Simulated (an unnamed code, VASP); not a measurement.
# Ge in VASP and in the unnamed code

POSCAR

```
Ge
1.0
    3.9976152111      0.0000000000      0.0000000000
   -1.9988076055      3.4620363274      0.0000000000
    0.0000000000      0.0000000000      6.3291067347
Ge
4
Direct
    0.3333333333      0.6666666667     -0.0027081378
    0.6666666667      0.3333333333      0.4972918622
    0.3333333333      0.6666666667      0.3777081378
    0.6666666667      0.3333333333      0.8777081378
```

INCAR.step1

```
ALGO = Normal
EDIFF = 1E-4
ENCUT = 520
GGA = PE
ISMEAR = -1
LASPH = T
LCHARG = F
LREAL = F
LWAVE = T
NBANDS = 36
NELM = 60
PREC = Accurate
SIGMA = 0.02
```

Contents of INCAR.step2:

```
ALGO = Normal
EDIFF = 1E-7
ENCUT = 520
ISIF = 2
ISMEAR = -1
ISTART = 1
LASPH = T
LCHARG = T
LELF = T
LMIXTAU = T
LREAL = F
LVHAR = T
LWAVE = F
METAGGA = R2SCAN
NBANDS = 36
NELM = 60
PREC = Accurate
SIGMA = 0.02
```

KPOINTS

```
k-points
0
Gamma
  12 12 4
```

Input for the unnamed code:

```yaml
crystal:
  lattice:
    - [3.9976152111, 0.0, 0.0]
    - [-1.9988076055, 3.4620363274, 0.0]
    - [0.0, 0.0, 6.3291067347]
  atoms:
    - { symbol: Ge, position: [0.3333333333, 0.6666666667, -0.0027081378] }
    - { symbol: Ge, position: [0.6666666667, 0.3333333333, 0.4972918622] }
    - { symbol: Ge, position: [0.3333333333, 0.6666666667, 0.3777081378] }
    - { symbol: Ge, position: [0.6666666667, 0.3333333333, 0.8777081378] }
kpoints:
  mp_grid: { grid: [12, 12, 4] }
  band_path:
    path:
      - [0.0, 0.0, 0.0]
      - [0.5, 0.0, 0.0]
      - [0.3333333333, 0.3333333333, 0.0]
      - [0.0, 0.0, 0.5]
      - [0.5, 0.0, 0.5]
      - [0.3333333333, 0.3333333333, 0.5]
      - [-0.000977, 0.000326, 0.221354]
    npoints: 1
hamiltonian:
  xc: r2scan
scf:
  occupations: { method: fermi_dirac, width: 0.02 }
  n_extra_bands: 5
output:
  forces: true
  stress: true
  eigenvalues: true
```

Change from the starting cell: uniaxial_z strain -4.0%.

Alike in both runs: task single point; functional r2SCAN; k mesh 12 × 12 × 4; occupations fermi-dirac, width 0.02 eV; no spin polarisation.

|  | VASP | unnamed code |
| --- | --- | --- |
| version | VASP 6.6.1 | unnamed code |
| potentials or method | VASP PAW PBE potentials, release 64 (Ge_d) | plane waves, PAW |
| plane-wave cutoff (eV) | 520 | 500 |
| valence electrons in the cell | 56 | 56 |

The unnamed code gave:

- pressure (GPa): 3.4
- traceless stress, the component that is largest in VASP (GPa): 4.46
- rms of the force components (eV/Å): 0.025

Q: What did VASP give for the same quantities?

A: Pressure (GPa): 3.5; traceless stress, the component that is largest in VASP (GPa): 4.40; rms of the force components (eV/Å): 0.018.

VASP's potentials were made for PBE, not for r2SCAN. Atom by atom the forces differ by 0.007 eV/Å (rms over components). With one functional, cell and mesh, what is left measures potentials, basis and numerics.

Time and hardware:

|  | VASP | unnamed code |
| --- | --- | --- |
| wall time | not given | 7.7 s |
| run on | 1 core | 2 threads |
| processor | Intel Xeon 6975P-C (Granite Rapids) | AMD EPYC 7R13 (Zen 3) |
| launch command | `mpirun -np 1 vasp_std > vasp.out` | `dft run input.yaml --threads 2 --pin off --max-ram 20275MiB --backend cpu --events-out ev --progress --plain --runs-dir out` |

Each time is that of a single run on a shared host, so it is rough. A time includes anything else that the run computed. The unnamed code was a development build. These times show the scale of the cost.
